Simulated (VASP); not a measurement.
# Al2O3 in VASP: a series of runs

Runs on Al2O3. Level: r2SCAN. Tasks: single point, relaxation of the atoms.

Everything below comes from runs of VASP 6.6.1. Logs are shortened: lines on timing, memory, paths and dates and some standing lists are left out, and cuts for length are marked.

## Step 1: The cell of the first run

The typed cell holds 5 atoms: a = 3.017 Å, b = 3.017 Å, c = 7.575 Å, α = 90.00°, β = 90.00°, γ = 120.00°.

## Step 2: Single point, r2SCAN

File POSCAR:

```
Al2O3
1.0
    3.0174825428      0.0000000000      0.0000000000
   -1.5087412714      2.6132165376      0.0000000000
    0.0000000000      0.0000000000      7.5746360000
Al O
2 3
Direct
   -0.0000745043      0.0000745043      0.2744784516
   -0.0005635954      0.0005635954      0.7143140745
    0.3333333333      0.6666666667      0.1994540002
    0.6660281113      0.3339718887      0.7893298906
   -0.0003175636      0.0003175636      0.4943942844
```

File INCAR.step1:

```
  PREC = Accurate
  ENCUT = 520
  ISMEAR = 0
  SIGMA = 0.01
  LREAL = False
  LASPH = True
  NELM = 80
  ISYM = 0
  NBANDS = 20
  GGA = PE
  ALGO = Normal
  EDIFF = 1E-4
  LWAVE = True
  LCHARG = False
```

File INCAR.step2:

```
  PREC = Accurate
  ENCUT = 520
  EDIFF = 1E-6
  ISMEAR = 0
  SIGMA = 0.01
  LREAL = False
  LASPH = True
  NELM = 80
  ALGO = Normal
  ISIF = 2
  LWAVE = False
  LCHARG = True
  METAGGA = R2SCAN
  LMIXTAU = True
  LELF = True
  LVHAR = True
  ISYM = 0
  NBANDS = 20
  ISTART = 1
```

File KPOINTS:

```
Automatic mesh
0
Gamma
  4 4 2
  0.5 0.5 0.5
```

Potentials or basis: VASP PAW PBE potentials, release 64 (Al, O).

Launch:

```bash
> cat potpaw_PBE.64/Al/POTCAR potpaw_PBE.64/O/POTCAR > POTCAR
> cp INCAR.step1 INCAR
> mpirun -np 1 vasp_std > vasp.out
> cp INCAR.step2 INCAR
> mpirun -np 1 vasp_std > vasp.out
```

OUTCAR:

```text
PREC = Accurate
   ENCUT = 520
   EDIFF = 1E-6
   ISMEAR = 0
   LREAL = False
   LASPH = True
   NELM = 80
   ISIF = 2
   METAGGA = R2SCAN
   ISYM = 0
   ISTART = 1

 ion  position               nearest neighbor table
   1  1.000  0.000  0.274-   5 1.67   3 1.83   3 1.83   3 1.83   2 3.33
   2  0.999  0.001  0.714-   5 1.67   4 1.83   4 1.83   4 1.83   1 3.33
   3  0.333  0.667  0.199-   1 1.83   1 1.83   1 1.83
   4  0.666  0.334  0.789-   2 1.83   2 1.83   2 1.83
   5  1.000  0.000  0.494-   1 1.67   2 1.67

IMPORTANT INFORMATION: All symmetrisations will be switched off!
NOSYMM: (Re-)initialisation of all symmetry stuff for point group C_1.

----------------------------------------------------------------------------------------

                                     Primitive cell

  volume of cell :      59.7285

  direct lattice vectors                    reciprocal lattice vectors
     3.017482543  0.000000000  0.000000000     0.331402083  0.191335082  0.000000000
    -1.508741271  2.613216538  0.000000000     0.000000000  0.382670164  0.000000000
     0.000000000  0.000000000  7.574636000     0.000000000  0.000000000  0.132019545

  length of vectors
     3.017482543  3.017482543  7.574636000     0.382670164  0.382670164  0.132019545

  position of ions in fractional coordinates (direct lattice)
     0.999925496  0.000074504  0.274478452
     0.999436405  0.000563595  0.714314075
     0.333333333  0.666666667  0.199454000
     0.666028111  0.333971889  0.789329891
     0.999682436  0.000317564  0.494394284

  ion indices of the primitive-cell ions
   primitive index   ion index
                 1           1
                 2           2
                 3           3
                 4           4
                 5           5

----------------------------------------------------------------------------------------

 KPOINTS: Automatic mesh

Automatic generation of k-mesh.
 Grid dimensions read from file:
 generate k-points for:    4    4    2

 Generating k-lattice:

  Cartesian coordinates                     Fractional coordinates (reciprocal lattice)
     0.082850521  0.047833770  0.000000000     0.250000000  0.000000000  0.000000000
     0.000000000  0.095667541  0.000000000     0.000000000  0.250000000  0.000000000
     0.000000000  0.000000000  0.066009773     0.000000000  0.000000000  0.500000000

  Length of vectors
     0.095667541  0.095667541  0.066009773

  Shift w.r.t. Gamma in fractional coordinates (k-lattice)
     0.500000000  0.500000000  0.500000000

 Subroutine IBZKPT returns following result:
 ===========================================

 Found     48 irreducible k-points:

 Following reciprocal coordinates:
            Coordinates               Weight
  0.125000  0.125000  0.250000      2.000000
 -0.125000  0.250000  0.250000      2.000000
 -0.250000  0.125000  0.250000      2.000000
 -0.125000 -0.125000  0.250000      2.000000
  0.125000 -0.250000  0.250000      2.000000
  0.250000 -0.125000  0.250000      2.000000
[... 16 lines left out ...]
  0.125000  0.250000  0.250000      2.000000
 -0.250000  0.375000  0.250000      2.000000
 [... further k-points ...]
   k-points           NKPTS =     48   k-points in BZ     NKDIM =     48   number of bands    NBANDS=     20
   number of dos      NEDOS =    301   number of ions     NIONS =      5
   total plane-waves  NPLWV =  32256
   dimension x,y,z NGX =    24 NGY =   24 NGZ =   56
   dimension x,y,z NGXF=    48 NGYF=   48 NGZF=  112
   ions per type =               2   3
   NGX,Y,Z   is equivalent  to a cutoff of  13.22, 13.22, 12.29 a.u.
   NGXF,Y,Z  is equivalent  to a cutoff of  26.45, 26.45, 24.58 a.u.
 SYSTEM =  unknown system
   PREC   = accura    normal or accurate (medium, high low for compatibility)
   ISTART =      1    job   : 0-new  1-cont  2-samecut
   ICHARG =      0    charge: 1-file 2-atom 10-const
   ISPIN  =      1    spin polarized calculation?
   LNONCOLLINEAR =      F non collinear calculations
   LSORBIT =      F    spin-orbit coupling
   LASPH  =      T    aspherical Exc in radial PAW
   ENCUT  =  520.0 eV  38.22 Ry    6.18 a.u.   5.61  5.61 14.08*2*pi/ulx,y,z
   NELM   =     80;   NELMIN=  2; NELMDL=  0     # of ELM steps
   EDIFF  = 0.1E-05   stopping-criterion for ELM
   LREAL  =      F    real-space projection
   EDIFFG = 0.1E-04   stopping-criterion for IOM
   NSW    =      0    number of steps for IOM
   IBRION =     -1    ionic relax: 0-MD 1-quasi-New 2-CG
   NFREE  =      0    steps in history (QN), initial steepest desc. (CG)
   ISIF   =      2    stress and relaxation
   ISYM   =      0    0-nonsym 1-usesym 2-fastsym
   POTIM  = 0.5000    time-step for ionic-motion
   TEBEG  =    0.0;   TEEND  =   0.0 temperature during run
   PSTRESS=    0.0 pullay stress
   NELECT =      24.0000    total number of electrons
   NUPDOWN=      -1.0000    fix difference up-down
   EMIN   =  10.00;   EMAX   =-10.00  energy-range for DOS
   EFERMI =   0.00;   METHOD = LEGACY
   ISMEAR =     0;   SIGMA  =   0.01  broadening in eV -4-tet -1-fermi 0-gaus
   EFERMI_NEDOS =   21; number of points for ismear=-14 and -15
   IALGO  =     38    algorithm
   IMIX   =      4    mixing-type and parameters
     AMIX     =   0.40;   BMIX     =  1.00
     AMIX_MAG =   1.60;   BMIX_MAG =  1.00
  volume/ion in A,a.u.               =      11.95        80.61
  Fermi-wavevector in a.u.,A,eV,Ry     =   1.208049  2.282882 19.856107  1.459383
  Thomas-Fermi vector in A             =   2.343669
   LORBIT       =      0    0 simple, 1 ext, 2 COOP (PROOUT), +10 PAW based schemes
   METAGGA = R2SCAN    functional components
   LHFCALC =     F    Hartree Fock is set to
   AEXX    =    0.0000 exact exchange contribution
   IVDW    =     0    specifies the selected vdW correction
   LEPSILON=     F    determine dielectric tensor
   LRPA    =     F    only Hartree local field effects (RPA)
 non-spin polarized calculation
 Gauss-broadening in eV      SIGMA  =   0.01
  energy-cutoff  :      520.00
  volume of cell :       59.73
 maximum number of plane-waves:      1622
 NGX is ok and might be reduce to    24
   NGX = 11   NGY = 11   NGZ = 29

 number of electron      24.0000017 magnetization

 Free energy of the ion-electron system (eV)
  ---------------------------------------------------
  ext. energy  EPLUGINS =         0.00000000
  ---------------------------------------------------
  free energy    TOTEN  =       -46.63676824 eV

  energy without entropy =      -46.63676824  energy(sigma->0) =      -46.63676824

 E-fermi :   3.4878     XC(G=0): -10.1227

 val. band max:        3.3788828134   @ k =  -0.1250   0.1250   0.2500
 cond. band min:       7.4962768410   @ k =   0.1250  -0.0000   0.2500
 fundamental gap:      4.1173940276
 Fermi energy:         3.4878203958

 k-point     1 :       0.1250    0.1250    0.2500
  band No.  band energies     occupation
      1     -16.8875      2.00000
      2     -16.7881      2.00000
      3     -14.2277      2.00000
      4      -2.5501      2.00000
      5      -1.8556      2.00000
      6      -1.4618      2.00000
[... 12 lines left out ...]
     19      17.1537      0.00000
     20      17.5188      0.00000

 k-point     2 :      -0.1250    0.2500    0.2500
  band No.  band energies     occupation
      1     -16.8875      2.00000
      2     -16.7881      2.00000
      3     -14.2276      2.00000
      4      -2.5494      2.00000
      5      -1.8548      2.00000
      6      -1.4620      2.00000
[... 12 lines left out ...]
     19      17.1526      0.00000
     20      17.5182      0.00000

 k-point     3 :      -0.2500    0.1250    0.2500
  band No.  band energies     occupation
      1     -16.8875      2.00000
      2     -16.7881      2.00000
      3     -14.2276      2.00000
      4      -2.5494      2.00000
      5      -1.8548      2.00000
      6      -1.4620      2.00000
[... 12 lines left out ...]
     19      17.1526      0.00000
     20      17.5182      0.00000

 k-point     4 :      -0.1250   -0.1250    0.2500
  band No.  band energies     occupation
      1     -16.8875      2.00000
      2     -16.7881      2.00000
      3     -14.2277      2.00000
      4      -2.5501      2.00000
      5      -1.8556      2.00000
      6      -1.4618      2.00000
[... 12 lines left out ...]
     19      17.1537      0.00000
     20      17.5188      0.00000

 k-point     5 :       0.1250   -0.2500    0.2500
  band No.  band energies     occupation
      1     -16.8875      2.00000
      2     -16.7881      2.00000
      3     -14.2276      2.00000
      4      -2.5493      2.00000
      5      -1.8550      2.00000
      6      -1.4621      2.00000
[... 12 lines left out ...]
     19      17.1561      0.00000
     20      17.5187      0.00000
[... 353 lines left out ...]
      6      -1.3841      2.00000
[... 12 lines left out ...]
     19      16.7863      0.00000
     20      17.4750      0.00000

 k-point    22 :       0.3750   -0.1250    0.2500
  band No.  band energies     occupation
      1     -16.5784      2.00000
      2     -16.5102      2.00000
      3     -14.0842      2.00000
      4      -3.1912      2.00000
      5      -2.7993      2.00000
      6      -1.3502      2.00000
[... 12 lines left out ...]
     19      16.7376      0.00000
     20      17.5610      0.00000

 k-point    23 :       0.1250    0.2500    0.2500
  band No.  band energies     occupation
      1     -16.5734      2.00000
      2     -16.5154      2.00000
      3     -14.0838      2.00000
      4      -3.2194      2.00000
      5      -2.7775      2.00000
      6      -1.3825      2.00000
[... 12 lines left out ...]
     19      16.7813      0.00000
     20      17.4754      0.00000

 k-point    24 :      -0.2500    0.3750    0.2500
  band No.  band energies     occupation
      1     -16.5784      2.00000
      2     -16.5102      2.00000
      3     -14.0841      2.00000
      4      -3.1908      2.00000
      5      -2.7989      2.00000
      6      -1.3509      2.00000
[... 12 lines left out ...]
     19      16.7363      0.00000
     20      17.5608      0.00000

 [... further k-points ...]

------------------------ aborting loop because EDIFF is reached ----------------------------------------

  FORCE on cell =-STRESS in cart. coord.  units (eV):
  Direction    XX          YY          ZZ          XY          YZ          ZX
  --------------------------------------------------------------------------------------
  -------------------------------------------------------------------------------------
  Total       -1.6614711     -1.6504149      0.1530610      0.0095652     -0.0055476      0.0096138
  in kB      -44.5678249    -44.2712494      4.1057561      0.2565789     -0.1488105      0.2578832
  external PRESSURE =     -28.2444394 kB  Pullay stress =       0.0000000 kB

 VOLUME and BASIS-vectors are now :
 -----------------------------------------------------------------------------
  energy-cutoff  :      520.00
  volume of cell :       59.73
      direct lattice vectors                 reciprocal lattice vectors
     3.017482543  0.000000000  0.000000000     0.331402083  0.191335082  0.000000000
    -1.508741271  2.613216538  0.000000000     0.000000000  0.382670164  0.000000000
     0.000000000  0.000000000  7.574636000     0.000000000  0.000000000  0.132019545

 POSITION                                       TOTAL-FORCE (eV/Angst)
 -----------------------------------------------------------------------------------
      3.01715      0.00019      2.07907         0.004764     -0.002751     -0.095592
      3.01493      0.00147      5.41067        -0.004893      0.002825      0.089149
     -0.00000      1.74214      1.51079        -0.005810      0.003356      0.022445
      1.50585      0.87274      5.97889         0.005886     -0.003399     -0.014311
      3.01605      0.00083      3.74486         0.000053     -0.000032     -0.001691
 -----------------------------------------------------------------------------------
    total drift:                                0.000132     -0.000076     -0.017346

  FREE ENERGIE OF THE ION-ELECTRON SYSTEM (eV)
  ---------------------------------------------------
  free  energy   TOTEN  =       -46.6367682372 eV

  energy  without entropy=      -46.6367682372  energy(sigma->0) =      -46.63676824
```

Wall time 2.7 min (1 thread of Intel Xeon Platinum 8259CL at 2.50GHz (Skylake/Cascade Lake), shared host); peak memory 0.19 GiB.

What came out:

```yaml
Free_energy: -46.6368 eV
Pressure: -2.8 GPa
Largest_force: 0.096 eV/Å
Band_gap_on_the_k_mesh: 4.12 eV
```

Forces on the atoms (eV/Å):
```
Al   0.005 -0.003 -0.096
Al  -0.005  0.003  0.089
O   -0.006  0.003  0.022
O    0.006 -0.003 -0.014
O    0.000  0.000 -0.002
```

Levels at points of the mesh, in eV from the valence-band top:
```csv
k point,band 9,band 10,band 11,band 12,band 13,band 14,band 15,band 16
"(0.12, 0.12, 0.25)",-3.88,-2.53,-0.84,-0.19,5.18,6.31,8.20,9.96
```

Caveat: the k points lie up to 0.60 Å⁻¹ apart; the PAW data sets were made with another functional, which shifts forces and pressure a little; a shifted mesh leaves out Γ, where band edges can lie. A k mesh can miss the band edges.

## Step 3: Relaxation of the atoms, r2SCAN

File POSCAR:

```
Al2O3
1.0
    3.0174825400      0.0000000000      0.0000000000
   -1.5087412700      2.6132165400      0.0000000000
    0.0000000000      0.0000000000      7.5746360000
Al O
2 3
Selective dynamics
Direct
    0.0000000000      0.0000000000      0.2779509999  T T T
    0.0000000000      0.0000000000      0.7286500000  T T T
    0.3333333286      0.6666666705      0.1994540002  F F F
    0.6666666714      0.3333333295      0.8005459998  T T T
    0.0000000000      0.0000000000      0.5000000000  T T T
```

File INCAR.step1:

```
SYSTEM = Al2O3
  PREC = Accurate
  ENCUT = 520
  ISMEAR = 0
  SIGMA = 0.01
  LREAL = .False.
  LASPH = .True.
  NELM = 80
  ISYM = 0
  GGA = PE
  ALGO = Normal
  EDIFF = 1E-4
  LWAVE = .True.
  LCHARG = .False.
```

File INCAR.step2:

```
SYSTEM = Al2O3
  PREC = Accurate
  ENCUT = 520
  EDIFF = 1E-6
  ISMEAR = 0
  SIGMA = 0.01
  LREAL = .False.
  LASPH = .True.
  NELM = 80
  ALGO = Normal
  ISIF = 2
  LWAVE = .False.
  LCHARG = .False.
  METAGGA = R2SCAN
  LMIXTAU = .True.
  IBRION = 2
  NSW = 60
  EDIFFG = -0.01
  ISYM = 0
  ISTART = 1
```

KPOINTS is that of step 2.

Potentials or basis: VASP PAW PBE potentials, release 64 (Al, O).

Launch:

```bash
> cat potpaw_PBE.64/Al/POTCAR potpaw_PBE.64/O/POTCAR > POTCAR
> cp INCAR.step1 INCAR
> mpirun -np 1 vasp_std > vasp.out
> cp INCAR.step2 INCAR
> mpirun -np 1 vasp_std > vasp.out
```

Wall time 22 min (1 thread of Intel Xeon Platinum 8259CL at 2.50GHz (Skylake/Cascade Lake), shared host); peak memory 0.21 GiB.

The run converged. Its results:

```
Free energy               : -46.6369 eV
Energy gained by relaxing : 13.9 meV/atom
Ionic steps               : 16
Pressure after relaxing   : -3.0 GPa
Band gap on the k mesh    : 4.08 eV
```

Stress tensor (GPa, compression positive):
```
-4.37  0.00  0.00
 0.00 -4.37  0.00
 0.00  0.00 -0.20
```

Step by step:
```tsv
step	energy change (eV)	largest force on free atoms (eV/Å)	pressure (GPa)
1	0.0000	1.8921	-6.65
2	0.1386	4.5294	-3.00
3	-0.0452	0.5016	-5.85
4	-0.0445	0.9008	-4.70
5	-0.0504	0.3034	-5.32
6	-0.0551	0.2049	-4.94
7	-0.0618	0.1918	-4.13
8	-0.0598	0.4228	-2.46
9	-0.0634	0.2585	-3.44
10	-0.0662	0.4162	-3.12
11	-0.0662	0.4538	-3.08
12	-0.0681	0.2823	-3.01
13	-0.0695	0.1277	-2.88
14	-0.0697	0.0394	-2.95
15	-0.0697	0.0133	-2.97
16	-0.0697	0.0035	-2.98
```

Final structure:
```yaml
crystal:
  lattice:
    - [3.01748, 0.00000, 0.00000]
    - [-1.50874, 2.61322, 0.00000]
    - [0.00000, 0.00000, 7.57464]
  atoms:
    - { symbol: Al, position: [0.00000, 0.00000, 0.27424] }
    - { symbol: Al, position: [0.00000, 0.00000, 0.71464] }
    - { symbol: O, position: [0.33333, 0.66667, 0.19945] }
    - { symbol: O, position: [0.66667, 0.33333, 0.78952] }
    - { symbol: O, position: [0.00000, 0.00000, 0.49444] }
```

Levels at points of the mesh, in eV from the valence-band top:
```tsv
k point	band 8	band 9	band 10	band 11	band 12	band 13	band 14	band 15	band 16
(0.12, 0.12, 0.25)	-4.19	-3.91	-2.55	-0.84	-0.19	5.14	6.28	8.17	9.93
```

Caveat: the k points lie up to 0.60 Å⁻¹ apart; the PAW data sets were made with another functional, which shifts forces and pressure a little; a shifted mesh leaves out Γ, where band edges can lie. A k mesh can miss the band edges.
